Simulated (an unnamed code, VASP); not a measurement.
## Ge3N4 in VASP and in the unnamed code

INCAR

```
SYSTEM = Ge3N4
  PREC = Accurate
  ENCUT = 520
  EDIFF = 1E-7
  ISMEAR = -1
  SIGMA = 0.02
  LREAL = .False.
  LASPH = .True.
  NELM = 120
  ALGO = Normal
  ISIF = 2
  LWAVE = .False.
  LCHARG = .False.
  GGA = PE
  IBRION = 2
  NSW = 80
  EDIFFG = -0.02
  GGA_COMPAT = .False.
  NELMIN = 4
  KPAR = 4
```

KPOINTS

```
regular mesh
0
Gamma
  6 6 6
  0 0 0
```

POSCAR

```
Ge3N4
1.0
    0.0000000000      4.1956868337      4.1956868337
    4.1956868337      0.0000000000      4.1956868337
    4.1956868337      4.1956868337      0.0000000000
Ge N
6 8
Direct
    0.1250000000      0.1250000000      0.1250000000
    0.6250000000      0.1250000000      0.1250000000
    0.1250000000      0.1250000000      0.6250000000
    0.1250000000      0.6250000000      0.1250000000
    0.5000000000      0.5000000000      0.5000000000
    0.7500000000      0.7500000000      0.7500000000
    0.8832000000      0.8832000000      0.8832000000
    0.8996000000      0.3668000000      0.3668000000
    0.8832000000      0.8832000000      0.3504000000
    0.3668000000      0.8996000000      0.3668000000
    0.3504000000      0.8832000000      0.8832000000
    0.3668000000      0.3668000000      0.3668000000
    0.8832000000      0.3504000000      0.8832000000
    0.3668000000      0.3668000000      0.8996000000
```

Input for the unnamed code:

```yaml
crystal:
  lattice:
    - [0.0, 4.1956868337, 4.1956868337]
    - [4.1956868337, 0.0, 4.1956868337]
    - [4.1956868337, 4.1956868337, 0.0]
  atoms:
    - { symbol: Ge, position: [0.125, 0.125, 0.125] }
    - { symbol: Ge, position: [0.625, 0.125, 0.125] }
    - { symbol: Ge, position: [0.125, 0.125, 0.625] }
    - { symbol: Ge, position: [0.125, 0.625, 0.125] }
    - { symbol: Ge, position: [0.5, 0.5, 0.5] }
    - { symbol: Ge, position: [0.75, 0.75, 0.75] }
    - { symbol: "N", position: [0.8832, 0.8832, 0.8832] }
    - { symbol: "N", position: [0.8996, 0.3668, 0.3668] }
    - { symbol: "N", position: [0.8832, 0.8832, 0.3504] }
    - { symbol: "N", position: [0.3668, 0.8996, 0.3668] }
    - { symbol: "N", position: [0.3504, 0.8832, 0.8832] }
    - { symbol: "N", position: [0.3668, 0.3668, 0.3668] }
    - { symbol: "N", position: [0.8832, 0.3504, 0.8832] }
    - { symbol: "N", position: [0.3668, 0.3668, 0.8996] }
kpoints:
  mp_grid: { grid: [6, 6, 6] }
scf:
  occupations: { method: fermi_dirac, width: 0.02 }
hamiltonian:
  xc: pbe
  pseudopotentials: { kind: paw, frozen_core: stored }
output:
  forces: true
  stress: true
  populations: true
  efg: { quadrupole_moments_barn: { Ge: -0.196, "N": 0.02044 } }
  write_density: true
  write_potential: true
  elf: true
  volumetric_format: npy
relax:
  f_tol: 0.02
  max_steps: 60
```

Alike in both runs: task relaxation of the atoms; functional PBE; k mesh 6 × 6 × 6; occupations fermi-dirac, width 0.02 eV; no spin polarisation.

|  | VASP | unnamed code |
| --- | --- | --- |
| version | VASP 6.6.1 | unnamed code |
| potentials or method | VASP PAW PBE potentials, release 64 (Ge_d, N) | plane-wave PAW, scalar-relativistic |
| plane-wave cutoff (eV) | 520 | 420 |
| valence electrons in the cell | 124 | 124 |

VASP gave:

```
gap on the k mesh at the Fermi level, each at its own relaxed structure (eV) : 1.54
```

Problem. Estimate the unnamed code's values.

Solution. gap on the k mesh at the Fermi level, each at its own relaxed structure (eV): 1.53.

The unnamed code's warnings: stress scf threshold loose.

Cost of the runs:

|  | VASP | unnamed code |
| --- | --- | --- |
| wall time | not given | 21 s |
| run on | 4 cores (one MPI rank each) | 1 thread |
| processor | AMD EPYC 7R43 (Zen 3) | Intel Xeon 6975P-C (Granite Rapids) |
| launch command | `mpirun -np 4 vasp_std > vasp.out` | `dft run input.yaml --threads 1 --pin off --max-ram 3072MiB --backend cpu --events-out ev --progress --plain --runs-dir out` |

Each run was timed once on a shared host, so it is rough. The unnamed code's time covers its whole relaxation, of 3 steps. The unnamed code was a development build.
